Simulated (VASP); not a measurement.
**AlGaAs2: single point with r2SCAN**

The system is AlGaAs2.

```
Al Ga As
1.0
     4.01392    0.00000    0.00000
     0.00000    4.01392    0.00000
     0.00000    0.00000    5.66757
Al Ga As
1 1 2
Direct
  0.50000 0.50000 0.50000
  0.00000 0.00000 0.00000
  0.50000 0.00000 0.74939
  0.00000 0.50000 0.25061
```

```yaml
Program: VASP 6.6.1
Task: single point
Functional: r2SCAN
Potentials_or_basis: VASP PAW PBE potentials, release 64 (Al, Ga_d, As)
Cutoff: 550 eV
k_mesh: 8 × 8 × 6
Occupations: gaussian, width 0.02 eV
Spin: no spin polarisation
Dipole_correction: no
Further_INCAR_settings: ALGO = Normal; EDIFF = 1e-06; NBANDS = 21
```

The pressure is 0.0 GPa. The largest force is 0.020 eV/Å and the band gap on the k mesh is 1.45 eV (least direct gap 1.53 eV).

Forces in eV/Å, atoms in the order of the input:
```
Al   0.000  0.000  0.000
Ga   0.000  0.000  0.000
As   0.000  0.000 -0.020
As   0.000  0.000  0.020
```

Levels at points of the mesh, in eV from the valence-band top:
```tsv
k point	band 11	band 12	band 13	band 14	band 15	band 16
(0.00, 0.00, 0.00)	-0.03	0.00	0.00	1.53	1.85	2.59
(0.50, 0.00, 0.00)	-3.14	-1.12	-1.05	3.30	3.61	6.08
(0.50, 0.50, 0.00)	-2.47	-2.47	-2.47	1.79	1.79	1.80
(0.00, 0.00, 0.50)	-1.66	-1.43	-1.43	2.38	2.80	3.92
(0.50, 0.00, 0.50)	-1.04	-0.95	-0.95	1.45	2.52	4.86
(0.50, 0.50, 0.50)	-3.33	-3.11	-3.11	4.87	4.87	5.22
```

Run time: 2.3 min on 1 thread of Intel(R) Xeon(R) 6975P-C (Granite Rapids) (shared host), peak memory 0.31 GiB.

Caveat: the PAW data sets were made with another functional, which shifts forces and pressure a little. A k mesh can miss the band edges.
